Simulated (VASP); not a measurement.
# Ni16Ge16H (a cell with a defect) in VASP: notebook, part 2 of 2

VASP 6.6.1.

## Step 4: Single point, PBE

File INCAR:

```
SYSTEM = Ni16Ge16H
ALGO = Normal ; EDIFF = 1E-6
ENCUT = 520 ; GGA = PE
ISIF = 2 ; ISMEAR = 1
LASPH = .True. ; LCHARG = .False.
LREAL = Auto ; LUSENCCL = .False.
LWAVE = .False. ; NBANDS = 214
NELM = 60 ; PREC = Accurate
SIGMA = 0.1
```

File KPOINTS:

```
k-points
0
Gamma
  3 2 3
  0 0 0
```

File POSCAR:

```
Ni16Ge16H
1.0
   -5.3940674200      3.4839932600      5.8446087900
    5.3940674200     -3.4839932600      5.8446087900
    5.3940674200      3.4839932600     -5.8446087900
Ni Ge H
16 16 1
Direct
    0.4638266062      0.0965540686      0.8732005855
    0.4592725827      0.6026810148      0.3718506077
    0.9627800453      0.0996366016      0.3750105015
    0.9657316615      0.6000831798      0.8782603541
    0.0243395932      0.3996543105      0.1201629607
    0.0386422493      0.9058734536      0.6300539372
    0.5247102754      0.4019712106      0.6204690320
    0.5220341151      0.9053322817      0.1176481119
    0.0222793284      0.4098140887      0.6249029003
    0.0200327857      0.9091278578      0.1240224095
    0.5263161443      0.4129757706      0.1288409215
    0.5219911592      0.9065456191      0.6213864336
    0.4637299004      0.0946364160      0.3696476117
    0.4668617728      0.5919869795      0.8721608080
    0.9674952336      0.0959594599      0.8730694957
    0.9593939742      0.5916422984      0.3698969957
    0.1630575512      0.3905009326      0.4691838031
    0.1624001957      0.8913444895      0.9694295467
    0.6607528628      0.3862861992      0.9662487103
    0.6861608514      0.9033655563      0.4755697283
    0.3235993607      0.1137798256      0.5275154159
    0.3256024495      0.6139083566      0.0265427716
    0.8253712320      0.1120534583      0.0281515138
    0.8240896739      0.6150903235      0.5311065590
    0.3288012490      0.3054505234      0.2198690331
    0.3266482834      0.7984467620      0.7171221449
    0.8264710522      0.3030647995      0.7182393755
    0.8232990695      0.8035030184      0.2190310470
    0.1679143242      0.2038286609      0.7807866158
    0.1408424493      0.6928148623      0.2695740481
    0.6622766584      0.2023144932      0.2764055051
    0.6619100579      0.6978512083      0.7762187020
    0.4081149354      0.8404471699      0.3748918249
```

Potentials or basis: VASP PAW PBE potentials, release 64 (Ni, Ge_d, H).

Run with:

```console
$ cat potpaw_PBE.64/Ni/POTCAR potpaw_PBE.64/Ge_d/POTCAR potpaw_PBE.64/H/POTCAR > POTCAR
$ mpirun -np 1 vasp_std > vasp.out
```

OUTCAR:

```text
SYSTEM = Ni16Ge16H
   EDIFF = 1E-6
   ENCUT = 520
   GGA = PE
   ISIF = 2
   ISMEAR = 1
   LASPH = .True.
   LREAL = Auto
   NELM = 60
   PREC = Accurate

 ion  position               nearest neighbor table
   1  0.464  0.097  0.873-  26 2.36  23 2.41  21 2.41  29 2.47  31 2.47  19 2.51   6 2.74  12 2.79
                             8 2.80  11 2.84
   2  0.459  0.603  0.372-  25 2.36  22 2.40  24 2.43  32 2.48  30 2.54  20 2.66  12 2.73  11 2.79
                             5 2.82   7 2.87
   3  0.963  0.100  0.375-  28 2.35  23 2.41  21 2.41  31 2.47  29 2.48  17 2.53  10 2.78   9 2.79
                             8 2.82   6 2.85
   4  0.966  0.600  0.878-  27 2.35  24 2.41  22 2.42  30 2.45  32 2.46  18 2.53  10 2.79   9 2.79
                             7 2.83   5 2.84
   5  0.024  0.400  0.120-  30 2.33  17 2.41  19 2.43  25 2.46  27 2.47  23 2.50  15 2.75   2 2.82
                            16 2.83   4 2.84
   6  0.039  0.906  0.630-  20 2.36  29 2.36  18 2.40  26 2.43  28 2.49  24 2.56   1 2.74  16 2.78
                            15 2.82   3 2.85
[... 316 lines left out ...]
  band No.  band energies     occupation
      1     -16.1687      2.00000
      2     -16.1587      2.00000
      3     -16.1361      2.00000
      4     -16.1182      2.00000
      5     -16.1124      2.00000
      6     -16.0974      2.00000
[... 2059 lines left out ...]
    203      10.7119     -0.00000
    204      10.7562     -0.00000
 [bands above 204 left out]

------------------------ aborting loop because EDIFF is reached ----------------------------------------

  FORCE on cell =-STRESS in cart. coord.  units (eV):
  Direction    XX          YY          ZZ          XY          YZ          ZX
  --------------------------------------------------------------------------------------
  -------------------------------------------------------------------------------------
  Total        4.4588062      4.2184232      3.0169153     -1.2534339     -0.2368245     -0.7714619
  in kB       16.2599821     15.3833747     11.0018212     -4.5709123     -0.8636307     -2.8132993
  external PRESSURE =      14.2150593 kB  Pullay stress =       0.0000000 kB

 VOLUME and BASIS-vectors are now :
 -----------------------------------------------------------------------------
  energy-cutoff  :      520.00
  volume of cell :      439.35
      direct lattice vectors                 reciprocal lattice vectors
    -5.394067420  3.483993260  5.844608790     0.000000000  0.143513481  0.085548925
     5.394067420 -3.483993260  5.844608790     0.092694429  0.000000000  0.085548925
     5.394067420  3.483993260 -5.844608790     0.092694429  0.143513481  0.000000000

 POSITION                                       TOTAL-FORCE (eV/Angst)
 -----------------------------------------------------------------------------------
      2.72901      4.32180     -1.82831         0.017440     -0.000235     -0.005136
      2.77934      0.79589      4.03338         0.010736     -0.001157      0.000101
     -2.63302      4.31372      4.01762         0.009635     -0.002240     -0.000209
      2.76506      4.33377      4.01849         0.009087      0.003777      0.001437
      2.67264     -0.88895      1.77577        -0.012515     -0.000983     -0.002887
      8.07646     -0.82632      1.83791        -0.007634      0.008002     -0.005356
[... 25 lines left out ...]
      4.38084      2.57912      3.41058        -0.003805     -0.003435     -0.000143
      4.35422     -0.20012      5.10626        -0.045543     -0.045786      0.009076
 -----------------------------------------------------------------------------------
    total drift:                                0.000026     -0.000475      0.001117

  FREE ENERGIE OF THE ION-ELECTRON SYSTEM (eV)
  ---------------------------------------------------
  free  energy   TOTEN  =      -171.8161024533 eV

  energy  without entropy=     -171.8184951495  energy(sigma->0) =     -171.81690002
```

OSZICAR:

```text
N       E                     dE             d eps       ncg     rms          rms(c)
DAV:   1     0.661500566933E+04    0.66150E+04   -0.13551E+05  4480   0.477E+03
DAV:   2     0.149384126807E+04   -0.51212E+04   -0.49851E+04  4280   0.138E+03
DAV:   3     0.424483813410E+02   -0.14514E+04   -0.14079E+04  4280   0.387E+02
DAV:   4    -0.173122084193E+03   -0.21557E+03   -0.20321E+03  4392   0.160E+02
[... 12 lines left out ...]
DAV:  17    -0.171816117758E+03    0.91097E-04   -0.36964E-04  5384   0.224E-01    0.711E-02
DAV:  18    -0.171816129961E+03   -0.12203E-04   -0.25313E-04  4872   0.182E-01    0.630E-02
DAV:  19    -0.171816106981E+03    0.22980E-04   -0.14588E-04  6144   0.120E-01    0.234E-02
DAV:  20    -0.171816103375E+03    0.36055E-05   -0.27050E-05  5568   0.745E-02    0.137E-02
DAV:  21    -0.171816102453E+03    0.92209E-06   -0.72747E-06  4264   0.305E-02
   1 F= -.17181610E+03 E0= -.17181690E+03  d E =0.239270E-02
```

stdout:

```text
Offloading initialized ...    1 GPUs detected
 POSCAR found type information on POSCAR NiGeH
 POSCAR found :  3 types and      33 ions
 scaLAPACK will be used selectively (only on CPU)
 LDA part: xc-table for (Slater+PW92), standard interpolation
 -----------------------------------------------------------------------------
|                                                                             |
|           W    W    AA    RRRRR   N    N  II  N    N   GGGG   !!!           |
[... 13 lines left out ...]
|                                                                             |
 -----------------------------------------------------------------------------

 POSCAR, INCAR and KPOINTS ok, starting setup
 FFT: planning ... GRIDC
 FFT: planning ... GRID_SOFT
 FFT: planning ... GRID
 WAVECAR not read
 entering main loop
```

Wall time 9.5 min (1 × NVIDIA H100 80GB with 1 thread of AMD EPYC 7R13 (Zen 3), shared host); peak memory 1.9 GiB.

What came out:

* Free energy: -171.8161 eV
* Pressure: 1.4 GPa
* Largest force: 0.086 eV/Å
* Band gap on the k mesh: zero (an odd number of electrons rules out a gap without spin polarisation)

Forces on the atoms (eV/Å):
```
Ni   0.017  0.000 -0.005
Ni   0.011 -0.001  0.000
Ni   0.010 -0.002  0.000
Ni   0.009  0.004  0.001
Ni  -0.013 -0.001 -0.003
Ni  -0.008  0.008 -0.005
Ni   0.000 -0.002  0.002
Ni  -0.022 -0.004  0.000
Ni   0.013 -0.001 -0.002
Ni   0.006 -0.002  0.000
Ni   0.008  0.003 -0.006
Ni   0.064  0.057 -0.007
Ni  -0.006  0.006 -0.007
Ni  -0.007 -0.002  0.005
Ni  -0.007  0.001 -0.002
Ni  -0.004  0.007  0.000
Ge   0.003 -0.001  0.003
Ge  -0.006 -0.008  0.005
Ge   0.004  0.001  0.009
Ge   0.001 -0.003  0.006
Ge   0.005 -0.002 -0.001
Ge  -0.007 -0.003  0.003
Ge  -0.001 -0.002  0.002
Ge  -0.003 -0.001  0.002
Ge   0.002  0.000 -0.005
Ge  -0.011  0.001  0.000
Ge   0.005  0.003  0.000
Ge  -0.004  0.002 -0.008
Ge   0.000 -0.003  0.001
Ge  -0.010 -0.006 -0.003
Ge   0.002  0.000  0.006
Ge  -0.004 -0.003  0.000
H   -0.046 -0.046  0.009
```

Levels at points of the mesh, in eV from the Fermi level:
```
           k point  band 188  band 189  band 190  band 191  band 192  band 193  band 194  band 195  band 196  band 197
(0.00, 0.00, 0.00)     -1.06     -0.97     -0.94      0.04      0.12      0.14      0.14      0.24      0.27      0.41
(0.00, 0.50, 0.00)     -1.40     -0.66     -0.64     -0.06      0.07      0.07      0.09      0.25      0.32      0.45
```

Caveat: the k points lie up to 0.40 Å⁻¹ apart, too coarse for converged energies and pressures of a metal; an odd number of electrons without spin polarisation forces a metal; a magnetic or distorted state may lie lower.

## Step 5: Single point, PBE

File INCAR:

```
SYSTEM = Ni16Ge16H
ALGO = Normal
EDIFF = 1E-6
ENCUT = 520
GGA = PE
ISIF = 2
ISMEAR = 1
LASPH = .TRUE.
LCHARG = .TRUE.
LELF = .TRUE.
LREAL = Auto
LUSENCCL = .FALSE.
LVHAR = .TRUE.
LWAVE = .FALSE.
NBANDS = 214
NELM = 60
PREC = Accurate
SIGMA = 0.1
```

File KPOINTS:

```
k-points
0
G
  4 3 4
  0 0 0
```

File POSCAR:

```
Ni16Ge16H
1.0
   -5.3940674200      3.4839932600      5.8446087900
    5.3940674200     -3.4839932600      5.8446087900
    5.3940674200      3.4839932600     -5.8446087900
Ni Ge H
16 16 1
Direct
    0.4662076800      0.0998986500      0.8761117500
    0.4665491400      0.6007329700      0.3709117400
    0.9612666900      0.0958066200      0.3716534500
    0.9698618600      0.5995226900      0.8750708600
    0.0248578100      0.4016876100      0.1166464200
    0.0254688800      0.9044198300      0.6172361800
    0.5257960700      0.4071609500      0.6205573900
    0.5291345100      0.9034337200      0.1175403500
    0.0251144900      0.4102737800      0.6260455100
    0.0375236200      0.9123333000      0.1338894200
    0.5256476100      0.4103700900      0.1245933800
    0.5210648500      0.9106250400      0.6177860700
    0.4656860400      0.0955631600      0.3699806000
    0.4636918300      0.5935739400      0.8697198100
    0.9664803200      0.0940206300      0.8684459800
    0.9674196900      0.5939057600      0.3688874300
    0.1395519500      0.3765070800      0.4469103800
    0.1699023000      0.8934668900      0.9677387800
    0.6652274600      0.3888035900      0.9681691000
    0.6647935600      0.8932165400      0.4637572100
    0.3282589500      0.1162504200      0.5306942600
    0.3287066800      0.6147141900      0.0279767100
    0.8234079900      0.1072461500      0.0216980800
    0.8297242400      0.6143485400      0.5266123200
    0.3266865900      0.3036105200      0.2161141600
    0.3270803500      0.8042784600      0.7153041000
    0.8264935600      0.3026329400      0.7162515900
    0.8279015500      0.8002697100      0.2126854000
    0.1649736400      0.2009766400      0.7769378200
    0.1648446600      0.6975817900      0.2760838200
    0.6623830300      0.2008182000      0.2772876300
    0.6907779900      0.7172360800      0.7755902000
    0.4392297900      0.5520391700      0.6629329200
```

Run with:

```console
$ cat potpaw_PBE.64/Ni/POTCAR potpaw_PBE.64/Ge_d/POTCAR potpaw_PBE.64/H/POTCAR > POTCAR
$ mpirun -np 1 vasp_std > vasp.out
```

It took 27 min on 1 × NVIDIA H100 80GB with 1 thread of AMD EPYC 7R13 (Zen 3), shared host; peak memory 2.6 GiB.

It converged, with:

| Quantity | Value |
| --- | --- |
| Free energy | -171.9868 eV |
| Pressure | 1.6 GPa |
| Largest force | 0.058 eV/Å |
| Band gap on the k mesh | zero (an odd number of electrons rules out a gap without spin polarisation) |

Forces in eV/Å, atoms in the order of the input:
```
Ni   0.006  0.044  0.020
Ni  -0.008  0.037 -0.043
Ni   0.016  0.026  0.014
Ni  -0.005  0.047 -0.032
Ni   0.011 -0.036  0.025
Ni  -0.013 -0.034 -0.002
Ni  -0.032 -0.022  0.027
Ni   0.001 -0.037 -0.006
Ni   0.010  0.020 -0.017
Ni   0.015  0.019  0.020
Ni   0.001  0.015  0.009
Ni   0.011  0.020 -0.002
Ni  -0.006 -0.020 -0.014
Ni   0.027 -0.002 -0.007
Ni   0.009 -0.011  0.000
Ni  -0.035 -0.011  0.002
Ge  -0.003  0.039  0.008
Ge  -0.015  0.036  0.003
Ge  -0.029  0.031 -0.001
Ge  -0.010  0.057  0.008
Ge   0.010 -0.037  0.004
Ge   0.010 -0.049  0.008
Ge   0.002 -0.036  0.005
Ge   0.022 -0.042 -0.010
Ge   0.010  0.007 -0.017
Ge   0.028  0.005 -0.021
Ge   0.019  0.004 -0.012
Ge   0.016  0.007 -0.010
Ge  -0.020 -0.016 -0.001
Ge   0.007 -0.012  0.020
Ge  -0.024 -0.006  0.013
Ge   0.004 -0.007 -0.004
H   -0.036 -0.037  0.014
```

Stress tensor (GPa, compression positive):
```
 1.32  0.26 -0.02
 0.26  2.15  0.25
-0.02  0.25  1.23
```

Levels at points of the mesh, in eV from the Fermi level:
```
           k point  band 190  band 191  band 192  band 193  band 194  band 195  band 196  band 197
(0.00, 0.00, 0.00)     -0.91      0.10      0.17      0.19      0.19      0.29      0.31      0.46
(0.50, 0.00, 0.00)     -0.57     -0.57     -0.57     -0.25     -0.21      0.32      0.35      0.38
(0.00, 0.00, 0.50)     -0.49     -0.47     -0.44     -0.14     -0.11      0.01      0.08      0.11
(0.50, 0.00, 0.50)     -0.60     -0.01      0.09      0.12      0.14      0.32      0.35      0.49
```

Caveat: an odd number of electrons without spin polarisation forces a metal; a magnetic or distorted state may lie lower.

## Step 6: Summary

```tsv
cell	k mesh	gap on the mesh (eV)	pressure (GPa)	largest force (eV/Å)
as given, atomic positions A	3 × 2 × 3	none	1.5	0.71
as given, atomic positions B	3 × 2 × 3	none	2.1	0.15
as given, atomic positions C	3 × 2 × 3	none	1.4	0.09
as given, atomic positions D	4 × 3 × 4	none	1.6	0.06
```

Alike in all rows: task single point; level PBE; potentials or basis VASP PAW PBE potentials, release 64 (Ni, Ge_d, H); no spin polarisation; cutoff (eV) 520; smearing methfessel-paxton 0.1 eV.

Caveats: some runs use coarse meshes; an odd number of electrons without spin polarisation forces a metal; a magnetic or distorted state may lie lower.

Absolute energies hang on the potentials; compare differences alone.
